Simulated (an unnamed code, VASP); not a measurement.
**Two plane-wave programs on Ir**

```
CELL_PARAMETERS angstrom
0.00000 1.87332 2.02375
1.87332 0.00000 2.02375
1.87332 1.87332 0.00000
ATOMIC_POSITIONS crystal
Ir 0.00000 0.00000 0.00000
```

Alike in both runs: task single point; functional LDA; k mesh 22 × 22 × 22; occupations gaussian, width 0.15 eV; no spin polarisation.

|  | VASP | unnamed code |
| --- | --- | --- |
| version | VASP 6.6.1 | unnamed code |
| potentials or method | VASP PAW LDA potentials, release 64 (Ir_sv_GW) | scalar-relativistic, plane waves, PAW |
| plane-wave cutoff (eV) | 560 | 420 |
| valence electrons in the cell | 17 | 17 |

```csv
,VASP,unnamed code,unnamed code less VASP
gap on the k mesh at the Fermi level (eV),none,none,-
pressure (GPa),-8.7,-8.3,+0.40
"traceless stress, the component that is largest in VASP (GPa)",-19.19,-19.22,-0.031
```

The unnamed code warns that its potentials were made for another functional, while VASP's fit it. LDA's correlation is that of Perdew and Zunger in VASP and of Perdew and Wang (1992) in the unnamed code. A gap of «none» marks a metal or a gap that the smearing closes.

Neither program's run includes spin-orbit coupling.

Run times:

|  | VASP | unnamed code |
| --- | --- | --- |
| wall time | not given | 8.2 s |
| run on | 1 core | 1 thread |
| processor | Intel Xeon 6975P-C (Granite Rapids) | Intel Xeon Platinum 8223CL (Skylake/Cascade Lake) |
| launch command | `mpirun -np 1 vasp_std > vasp.out` | `dft run input.yaml --threads 1 --pin off --max-ram 2048MiB --backend cpu --events-out ev --progress --plain --runs-dir out` |

Each time is that of a single run on a shared host, so it is rough. A time includes anything else that the run computed. The unnamed code was a development build. These times show the scale of the cost.
